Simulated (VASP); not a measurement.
Input of a VASP 6.6.1 run:

File INCAR:

```
PREC = Accurate
ENCUT = 600
EDIFF = 1E-6
ISMEAR = 0
SIGMA = 0.05
LREAL = F
LASPH = T
NELM = 120
ALGO = Normal
ISIF = 2
LWAVE = F
LCHARG = T
GGA = CA
LELF = T
LVHAR = T
NBANDS = 11
GGA_COMPAT = F
```

Contents of KPOINTS:

```
regular mesh
0
Gamma
  10 10 10
```

The input POSCAR:

```
MgSe
1.0
    0.0000000000      2.9689276942      2.9689276942
    2.9689276942      0.0000000000      2.9689276942
    2.9689276942      2.9689276942      0.0000000000
Mg Se
1 1
Direct
    0.0000000000      0.0000000000      0.0000000000
    0.2500000000      0.2500000000      0.2500000000
```

Potentials or basis: VASP PAW LDA potentials, release 64 (Mg, Se).

Command:

```bash
$ cat potpaw_LDA.64/Mg/POTCAR potpaw_LDA.64/Se/POTCAR > POTCAR
$ mpirun -np 1 vasp_std > vasp.out
```

(1) What does it give for the band gap on the k mesh?

(2) Estimate the pressure.

Results:

(1) 2.42 eV, direct.

(2) -1.7 GPa.

Run time: the LDA single point behind this (2 atoms in its input) took 58 s on one MPI rank of Intel Xeon 8259CL. The host was shared with other jobs, which can slow a run.
